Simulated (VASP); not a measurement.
# TaSi2 (C222) in VASP: notebook

The runs below take TaSi2 through single point, with r2SCAN.

All numbers are computed with VASP 6.6.1; they aren't measurements. Logs are shortened: lines on timing, memory, paths and dates and some standing lists are left out, and cuts for length are marked.

## (1) The cell of the first run

Symmetry: C222, No. 21, orthorhombic system. Conventional cell: a = 4.852 Å, b = 8.279 Å, c = 6.555 Å, α = 90.00°, β = 90.00°, γ = 90.00°. Ta (site symmetry 222) has 10 Si at 2.61 to 2.83 Å and 4 Ta at 3.24 Å within 3.4 Å. Within 3.4 Å of Ta (site symmetry 2) lie 10 Si at 2.60 to 2.86 Å and 4 Ta at 3.24 to 3.26 Å. Within 3.4 Å of Si (site symmetry 2) lie 9 Si at 2.56 to 3.34 Å and 5 Ta at 2.61 to 2.83 Å. Si (site symmetry 1) has 9 Si at 2.55 to 3.36 Å and 5 Ta at 2.60 to 2.86 Å within 3.4 Å.

## (2) Single point, r2SCAN (strain +0.0150 x Voigt [1, 0, 0, 0, 0, 0])

POSCAR

```
TaSi2
1.0
    4.8516670524      0.0000000000      0.0000000000
   -2.4258335262      4.1395733183      0.0000000000
    0.0000000000      0.0000000000      6.5547553971
Ta Si
3 6
Direct
    0.5000000000      0.0000000000      0.0000000000
    0.5000000000      0.5000000000      0.6666666667
    0.0000000000      0.5000000000      0.3333333333
    0.1582725697      0.3165451394      0.0000000000
    0.8417274303      0.1582725697      0.6666666667
    0.6834548606      0.8417274303      0.3333333333
    0.8417274303      0.6834548606      0.0000000000
    0.1582725697      0.8417274303      0.6666666667
    0.3165451394      0.1582725697      0.3333333333
```

INCAR.step1

```
PREC = Accurate
ENCUT = 520
ISMEAR = 0
SIGMA = 0.15
LREAL = F
LASPH = T
NELM = 80
NBANDS = 38
GGA = PE
ALGO = Normal
EDIFF = 1E-4
LWAVE = T
LCHARG = F
KPAR = 4
```

INCAR.step2

```
PREC = Accurate
ENCUT = 520
EDIFF = 1E-6
ISMEAR = 0
SIGMA = 0.15
LREAL = F
LASPH = T
NELM = 80
ALGO = Normal
ISIF = 2
LWAVE = F
LCHARG = T
METAGGA = R2SCAN
LMIXTAU = T
LVHAR = T
NBANDS = 38
ISTART = 1
KPAR = 4
```

KPOINTS

```
regular mesh
0
Gamma
  12 12 6
```

Potentials or basis: VASP PAW PBE potentials, release 64 (Ta_pv, Si).

Run with:

```
> cat potpaw_PBE.64/Ta_pv/POTCAR potpaw_PBE.64/Si/POTCAR > POTCAR
> cp INCAR.step1 INCAR
> mpirun -np 4 vasp_std > vasp.out
> cp INCAR.step2 INCAR
> mpirun -np 4 vasp_std > vasp.out
```

OUTCAR:

```text
PREC = Accurate
   ENCUT = 520
   EDIFF = 1E-6
   ISMEAR = 0
   LREAL = F
   LASPH = T
   NELM = 80
   ISIF = 2
   METAGGA = R2SCAN
   ISTART = 1

 ion  position               nearest neighbor table
   1  0.500  0.000  0.000-   5 2.61   8 2.61   6 2.61   9 2.61   4 2.76   7 2.76   4 2.76   7 2.76
                             4 2.83   7 2.83   2 3.24   2 3.24   3 3.24   3 3.24
   2  0.500  0.500  0.667-   6 2.60   9 2.60   7 2.61   4 2.61   5 2.73   8 2.73   8 2.76   5 2.76
                             8 2.86   5 2.86   1 3.24   1 3.24   3 3.26   3 3.26
   3  0.000  0.500  0.333-   5 2.60   8 2.60   7 2.61   4 2.61   9 2.73   6 2.73   9 2.76   6 2.76
                             6 2.86   9 2.86   1 3.24   1 3.24   2 3.26   2 3.26
   4  0.158  0.317  0.000-   9 2.56   5 2.56   2 2.61   3 2.61   7 2.62   1 2.76   1 2.76   1 2.83
                             7 2.86   7 2.86
   5  0.842  0.158  0.667-   6 2.55   4 2.56   3 2.60   1 2.61   8 2.65   2 2.73   2 2.76   8 2.83
                             2 2.86   8 2.87
   6  0.683  0.842  0.333-   5 2.55   7 2.56   2 2.60   1 2.61   9 2.65   3 2.73   3 2.76   9 2.83
                             3 2.86   9 2.87
   7  0.842  0.683  0.000-   6 2.56   8 2.56   2 2.61   3 2.61   4 2.62   1 2.76   1 2.76   1 2.83
                             4 2.86   4 2.86
   8  0.158  0.842  0.667-   9 2.55   7 2.56   3 2.60   1 2.61   5 2.65   2 2.73   2 2.76   5 2.83
                             2 2.86   5 2.87
   9  0.317  0.158  0.333-   8 2.55   4 2.56   2 2.60   1 2.61   6 2.65   3 2.73   3 2.76   6 2.83
                             3 2.86   6 2.87

  Warning from LATTYP: Monoclinic adjustment (A1->A3, A2->A1, A3->A2)!
  LATTYP: Found a base centered orthorhombic cell.
 ALAT       =     4.8516670524
 B/A-ratio  =     1.7064539976
 C/A-ratio  =     1.3510315787

  Lattice vectors:

 A1 = (   2.4258335262,  -4.1395733183,   0.0000000000)
 A2 = (   2.4258335262,   4.1395733183,   0.0000000000)
 A3 = (   0.0000000000,   0.0000000000,   6.5547553971)

Analysis of symmetry for initial positions (statically):
=====================================================================
 Subroutine PRICEL returns:
 Original cell was already a primitive cell.

 Routine SETGRP: Setting up the symmetry group for a
 base centered orthorhombic supercell.

 Subroutine GETGRP returns: Found  4 space group operations
 (whereof  4 operations were pure point group operations)
 out of a pool of  8 trial point group operations.

The static configuration has the point symmetry D_2 .

Analysis of symmetry for dynamics (positions and initial velocities):
=====================================================================
 Subroutine PRICEL returns:
 Original cell was already a primitive cell.

 Routine SETGRP: Setting up the symmetry group for a
 base centered orthorhombic supercell.

 Subroutine GETGRP returns: Found  4 space group operations
 (whereof  4 operations were pure point group operations)
 out of a pool of  8 trial point group operations.

The dynamic configuration has the point symmetry D_2 .

 Subroutine INISYM returns: Found  4 space group operations
 (whereof  4 operations are pure point group operations),
 and found     1 'primitive' translations

----------------------------------------------------------------------------------------

                                     Primitive cell

  volume of cell :     131.6446

  direct lattice vectors                    reciprocal lattice vectors
     4.851667052  0.000000000  0.000000000     0.206114721  0.120785395  0.000000000
    -2.425833526  4.139573318  0.000000000     0.000000000  0.241570791  0.000000000
     0.000000000  0.000000000  6.554755397     0.000000000  0.000000000  0.152560994

  length of vectors
     4.851667052  4.797992867  6.554755397     0.238898284  0.241570791  0.152560994

  position of ions in fractional coordinates (direct lattice)
     0.500000000  0.000000000  0.000000000
     0.500000000  0.500000000  0.666666667
     0.000000000  0.500000000  0.333333333
     0.158272570  0.316545139  0.000000000
     0.841727430  0.158272570  0.666666667
     0.683454861  0.841727430  0.333333333
     0.841727430  0.683454861  0.000000000
     0.158272570  0.841727430  0.666666667
     0.316545139  0.158272570  0.333333333

  ion indices of the primitive-cell ions
   primitive index   ion index
                 1           1
                 2           2
                 3           3
                 4           4
                 5           5
                 6           6
                 7           7
                 8           8
                 9           9

----------------------------------------------------------------------------------------

 KPOINTS: regular mesh

Automatic generation of k-mesh.
 Grid dimensions read from file:
 generate k-points for:   12   12    6

 Generating k-lattice:

  Cartesian coordinates                     Fractional coordinates (reciprocal lattice)
     0.017176227  0.010065450  0.000000000     0.083333333  0.000000000  0.000000000
     0.000000000  0.020130899  0.000000000     0.000000000  0.083333333  0.000000000
     0.000000000  0.000000000  0.025426832     0.000000000  0.000000000  0.166666667

  Length of vectors
     0.019908190  0.020130899  0.025426832

  Shift w.r.t. Gamma in fractional coordinates (k-lattice)
     0.000000000  0.000000000  0.000000000

 Subroutine IBZKPT returns following result:
 ===========================================

 Found    172 irreducible k-points:

 Following reciprocal coordinates:
            Coordinates               Weight
  0.000000  0.000000  0.000000      1.000000
  0.083333 -0.000000  0.000000      4.000000
  0.166667 -0.000000  0.000000      4.000000
  0.250000 -0.000000  0.000000      4.000000
  0.333333 -0.000000  0.000000      4.000000
  0.416667 -0.000000  0.000000      4.000000
[... 16 lines left out ...]
  0.333333  0.166667  0.000000      4.000000
  0.416667  0.166667  0.000000      4.000000
 [... further k-points ...]
   k-points           NKPTS =    172   k-points in BZ     NKDIM =    172   number of bands    NBANDS=     38
   number of dos      NEDOS =    301   number of ions     NIONS =      9
   total plane-waves  NPLWV =  64800
   dimension x,y,z NGX =    36 NGY =   36 NGZ =   50
   dimension x,y,z NGXF=    72 NGYF=   72 NGZF=  100
   ions per type =               3   6
   NGX,Y,Z   is equivalent  to a cutoff of  12.34, 12.47, 12.68 a.u.
   NGXF,Y,Z  is equivalent  to a cutoff of  24.67, 24.95, 25.36 a.u.
 SYSTEM =  unknown system
   PREC   = accura    normal or accurate (medium, high low for compatibility)
   ISTART =      1    job   : 0-new  1-cont  2-samecut
   ICHARG =      0    charge: 1-file 2-atom 10-const
   ISPIN  =      1    spin polarized calculation?
   LNONCOLLINEAR =      F non collinear calculations
   LSORBIT =      F    spin-orbit coupling
   LASPH  =      T    aspherical Exc in radial PAW
   ENCUT  =  520.0 eV  38.22 Ry    6.18 a.u.   9.02  8.92 12.19*2*pi/ulx,y,z
   NELM   =     80;   NELMIN=  2; NELMDL=  0     # of ELM steps
   EDIFF  = 0.1E-05   stopping-criterion for ELM
   LREAL  =      F    real-space projection
   EDIFFG = 0.1E-04   stopping-criterion for IOM
   NSW    =      0    number of steps for IOM
   IBRION =     -1    ionic relax: 0-MD 1-quasi-New 2-CG
   NFREE  =      0    steps in history (QN), initial steepest desc. (CG)
   ISIF   =      2    stress and relaxation
   ISYM   =      2    0-nonsym 1-usesym 2-fastsym
   POTIM  = 0.5000    time-step for ionic-motion
   TEBEG  =    0.0;   TEEND  =   0.0 temperature during run
   PSTRESS=    0.0 pullay stress
   NELECT =      57.0000    total number of electrons
   NUPDOWN=      -1.0000    fix difference up-down
   EMIN   =  10.00;   EMAX   =-10.00  energy-range for DOS
   EFERMI =   0.00;   METHOD = LEGACY
   ISMEAR =     0;   SIGMA  =   0.15  broadening in eV -4-tet -1-fermi 0-gaus
   EFERMI_NEDOS =   21; number of points for ismear=-14 and -15
   IALGO  =     38    algorithm
   IMIX   =      4    mixing-type and parameters
     AMIX     =   0.40;   BMIX     =  1.00
     AMIX_MAG =   1.60;   BMIX_MAG =  1.00
  volume/ion in A,a.u.               =      14.63        98.71
  Fermi-wavevector in a.u.,A,eV,Ry     =   1.238508  2.340440 20.870000  1.533902
  Thomas-Fermi vector in A             =   2.373030
   LORBIT       =      0    0 simple, 1 ext, 2 COOP (PROOUT), +10 PAW based schemes
   METAGGA = R2SCAN    functional components
   LHFCALC =     F    Hartree Fock is set to
   AEXX    =    0.0000 exact exchange contribution
   IVDW    =     0    specifies the selected vdW correction
   LEPSILON=     F    determine dielectric tensor
   LRPA    =     F    only Hartree local field effects (RPA)
 non-spin polarized calculation
 Gauss-broadening in eV      SIGMA  =   0.15
  energy-cutoff  :      520.00
  volume of cell :      131.64
 maximum number of plane-waves:      3570
   NGX = 19   NGY = 17   NGZ = 25

 number of electron      57.0000006 magnetization

 Free energy of the ion-electron system (eV)
  ---------------------------------------------------
  ext. energy  EPLUGINS =         0.00000000
  ---------------------------------------------------
  free energy    TOTEN  =      -202.40552811 eV

  energy without entropy =     -202.37111330  energy(sigma->0) =     -202.38832070

 E-fermi :   9.2383     XC(G=0): -12.9273

 val. band max:        9.2252086038   @ k =   0.3333   0.1667   0.3333
 cond. band min:       9.2460997286   @ k =   0.0833   0.3333   0.5000
 fundamental gap:      0.0208911248
 Fermi energy:         9.2382585349

 k-point     1 :       0.0000    0.0000    0.0000
  band No.  band energies     occupation
      1     -26.4264      2.00000
      2     -26.4233      2.00000
      3     -26.4059      2.00000
      4     -26.3628      2.00000
      5     -26.3474      2.00000
      6     -26.2501      2.00000
[... 30 lines left out ...]
     37      13.3306      0.00000
     38      13.4711      0.00000

 k-point     2 :       0.0833   -0.0000    0.0000
  band No.  band energies     occupation
      1     -26.4376      2.00000
      2     -26.4162      2.00000
      3     -26.4051      2.00000
      4     -26.3614      2.00000
      5     -26.3476      2.00000
      6     -26.2536      2.00000
[... 894 lines left out ...]
 k-point    24 :       0.4167    0.1667    0.0000
  band No.  band energies     occupation
      1     -26.4751      2.00000
      2     -26.4322      2.00000
      3     -26.4039      2.00000
      4     -26.3502      2.00000
      5     -26.3334      2.00000
      6     -26.2848      2.00000
[... 30 lines left out ...]
     37      12.9966      0.00000
     38      13.2783      0.00000

 [... further k-points ...]
[... 5 lines left out ...]
  --------------------------------------------------------------------------------------
  -------------------------------------------------------------------------------------
  Total       -4.2904698     -0.5178599     -0.9193381      0.0000000      0.0000000      0.0000000
  in kB      -52.2170553     -6.3026013    -11.1887811      0.0000000      0.0000000      0.0000000
  external PRESSURE =     -23.2361459 kB  Pullay stress =       0.0000000 kB

 VOLUME and BASIS-vectors are now :
 -----------------------------------------------------------------------------
  energy-cutoff  :      520.00
  volume of cell :      131.64
      direct lattice vectors                 reciprocal lattice vectors
     4.851667052  0.000000000  0.000000000     0.206114721  0.120785395  0.000000000
    -2.425833526  4.139573318  0.000000000     0.000000000  0.241570791  0.000000000
     0.000000000  0.000000000  6.554755397     0.000000000  0.000000000  0.152560994

 POSITION                                       TOTAL-FORCE (eV/Angst)
 -----------------------------------------------------------------------------------
      2.42583      0.00000      0.00000         0.000000      0.000000     -0.000000
      1.21292      2.06979      4.36984         0.000000      0.000000      0.077803
     -1.21292      2.06979      2.18492         0.000000      0.000000     -0.077803
      0.00000      1.31036      0.00000        -0.000000     -0.002973     -0.000000
      3.69984      0.65518      4.36984         0.048112      0.005971      0.025838
      1.27400      3.48439      2.18492         0.048112     -0.005971     -0.025838
      2.42583      2.82921      0.00000         0.000000      0.002973     -0.000000
     -1.27400      3.48439      4.36984        -0.048112     -0.005971      0.025838
      1.15183      0.65518      2.18492        -0.048112      0.005971     -0.025838
 -----------------------------------------------------------------------------------
    total drift:                                0.000000      0.000000     -0.000001

  FREE ENERGIE OF THE ION-ELECTRON SYSTEM (eV)
  ---------------------------------------------------
  free  energy   TOTEN  =      -202.4055281056 eV

  energy  without entropy=     -202.3711133040  energy(sigma->0) =     -202.38832070
```

It took 19 min on 4 MPI ranks of Oxide Virtual Turin-like, shared host; peak memory 0.71 GiB.

What came out:

* Free energy: -202.4055 eV
* Pressure: -2.3 GPa
* Largest force: 0.078 eV/Å
* Band gap on the k mesh: zero (an odd number of electrons rules out a gap without spin polarisation)

Forces on the atoms (eV/Å):
```
Ta   0.000  0.000  0.000
Ta   0.000  0.000  0.078
Ta   0.000  0.000 -0.078
Si   0.000 -0.003  0.000
Si   0.048  0.006  0.026
Si   0.048 -0.006 -0.026
Si   0.000  0.003  0.000
Si  -0.048 -0.006  0.026
Si  -0.048  0.006 -0.026
```

Levels at points of the mesh, in eV from the Fermi level:
```tsv
k point	band 25	band 26	band 27	band 28	band 29	band 30	band 31	band 32	band 33	band 34
(0.00, 0.00, 0.00)	-2.55	-2.55	-2.37	-2.32	-1.73	0.88	3.07	3.17	3.66	3.72
(0.50, 0.00, 0.00)	-2.16	-1.17	-0.74	-0.17	-0.07	0.90	1.23	1.48	2.08	2.40
(0.00, 0.50, 0.00)	-2.15	-1.09	-0.73	-0.11	-0.06	0.94	1.24	1.64	2.10	2.44
(0.00, 0.00, 0.50)	-2.42	-2.27	-2.09	-2.01	1.29	1.30	2.69	2.81	3.64	3.68
(0.50, 0.00, 0.50)	-2.14	-2.09	-1.88	-0.75	-0.41	1.60	2.00	2.55	2.58	2.75
(0.00, 0.50, 0.50)	-2.15	-2.15	-1.95	-0.66	-0.34	1.63	2.09	2.69	2.71	2.81
```

Caveat: the cell differs from its parent crystal (strain +0.0150 x Voigt [1, 0, 0, 0, 0, 0]); the PAW data sets were made with another functional, which shifts forces and pressure a little; spin-orbit coupling is left out, which moves the levels of the heavy elements; an odd number of electrons without spin polarisation forces a metal; a magnetic or distorted state may lie lower.

## (3) Single point, r2SCAN (strain -0.0300 x Voigt [1, 0, 0, 0, 0, 0])

Changes to POSCAR since step 2:

```diff
@@ -2,4 +2,4 @@
 1.0
-    4.8516670524      0.0000000000      0.0000000000
-   -2.4258335262      4.1395733183      0.0000000000
+    4.6365685131      0.0000000000      0.0000000000
+   -2.3182842565      4.1395733183      0.0000000000
     0.0000000000      0.0000000000      6.5547553971
```

INCAR.step1

```
  PREC = Accurate
  ENCUT = 520
  ISMEAR = 0
  SIGMA = 0.15
  LREAL = False
  LASPH = True
  NELM = 60
  NBANDS = 38
  GGA = PE
  ALGO = Normal
  EDIFF = 1E-4
  LWAVE = True
  LCHARG = False
  KPAR = 4
```

INCAR.step2

```
  PREC = Accurate
  ENCUT = 520
  EDIFF = 1E-6
  ISMEAR = 0
  SIGMA = 0.15
  LREAL = False
  LASPH = True
  NELM = 60
  ALGO = Normal
  ISIF = 2
  LWAVE = False
  LCHARG = False
  METAGGA = R2SCAN
  LMIXTAU = True
  NBANDS = 38
  ISTART = 1
  KPAR = 4
```

KPOINTS is that of step 2.

Potentials or basis: VASP PAW PBE potentials, release 64 (Ta_pv, Si).

Run with:

```
> cat potpaw_PBE.64/Ta_pv/POTCAR potpaw_PBE.64/Si/POTCAR > POTCAR
> cp INCAR.step1 INCAR
> mpirun -np 4 vasp_std > vasp.out
> cp INCAR.step2 INCAR
> mpirun -np 4 vasp_std > vasp.out
```

Run time: 19 min. Hardware: 4 MPI ranks of Oxide Virtual Turin-like, shared host; peak memory 0.69 GiB.

Results (log left out):

```yaml
Free_energy: -202.2750 eV
Pressure: 6.5 GPa
Largest_force: 0.140 eV/Å
Band_gap_on_the_k_mesh: zero (an odd number of electrons rules out a gap without spin polarisation)
```

Forces in eV/Å, atoms in the order of the input:
```
Ta   0.000  0.000  0.000
Ta   0.000  0.000 -0.136
Ta   0.000  0.000  0.136
Si   0.000  0.046  0.000
Si  -0.117 -0.032 -0.069
Si  -0.117  0.032  0.069
Si   0.000 -0.046  0.000
Si   0.117  0.032 -0.069
Si   0.117 -0.032  0.069
```

Stress tensor (GPa, compression positive):
```
13.38  0.00  0.00
 0.00  2.65  0.00
 0.00  0.00  3.50
```

Levels at points of the mesh, in eV from the Fermi level:
```
           k point  band 27  band 28  band 29  band 30  band 31  band 32
(0.00, 0.00, 0.00)    -2.43    -2.26    -1.62     0.81     3.23     3.33
(0.50, 0.00, 0.00)    -0.85    -0.16    -0.06     0.97     1.32     1.90
(0.00, 0.50, 0.00)    -0.87    -0.19    -0.17     0.86     1.32     1.61
(0.00, 0.00, 0.50)    -2.01    -1.82     1.12     1.17     2.79     3.11
(0.50, 0.00, 0.50)    -1.98    -0.67    -0.15     1.72     2.29     2.90
(0.00, 0.50, 0.50)    -1.92    -0.87    -0.30     1.69     2.13     2.62
```

Caveat: the cell differs from its parent crystal (strain -0.0300 x Voigt [1, 0, 0, 0, 0, 0]); the stress differs along the axes, from 3 to 13 GPa; the PAW data sets were made with another functional, which shifts forces and pressure a little; spin-orbit coupling is left out, which moves the levels of the heavy elements; an odd number of electrons without spin polarisation forces a metal; a magnetic or distorted state may lie lower.

The gap in the log of VASP goes by the Fermi energy; the results here count the filled bands.